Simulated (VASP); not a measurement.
Here is a VASP 6.6.1 calculation.

The input INCAR:

```
SYSTEM = Cr
PREC = Accurate
ENCUT = 520
EDIFF = 1E-6
ISMEAR = 0
SIGMA = 0.15
LREAL = .FALSE.
LASPH = .TRUE.
NELM = 60
ALGO = Fast
ISIF = 2
LWAVE = .FALSE.
LCHARG = .FALSE.
GGA = PS
NBANDS = 12
```

File KPOINTS:

```
Automatic mesh
0
G
  24 24 24
  0 0 0
```

The input POSCAR:

```
Cr
1.0
   -0.5817496605      1.5998115663      1.5998115663
    1.5998115663     -0.5817496605      1.5998115663
    1.5998115663      1.5998115663     -0.5817496605
Cr
1
Direct
    0.0000000000      0.0000000000      0.0000000000
```

Potentials or basis: VASP PAW PBE potentials, release 64 (Cr_pv).

Launch:

```sh
$ cat potpaw_PBE.64/Cr_pv/POTCAR > POTCAR
$ mpirun -np 1 vasp_std > vasp.out
```

**Question.** Estimate the band gap on the k mesh.

**Answer.** Zero (band 6 reaches 11.03 eV, above the bottom of band 7 at 9.27 eV).

**Question.** Estimate the pressure.

**Answer.** -7.1 GPa.

Stress tensor (GPa, compression positive):
```
-7.11 11.39 11.39
11.39 -7.11 11.39
11.39 11.39 -7.11
```

Caveat: the PAW data sets were made with another functional, which shifts forces and pressure a little; the run has no spin polarisation. Spin polarisation is off, so any magnetic state and its effect on volume and gap are missing.

Time and hardware: the PBEsol single point behind this needed 67 s on one MPI rank of AMD EPYC 9R45 (Zen 5). The host was shared, so the time is rough.
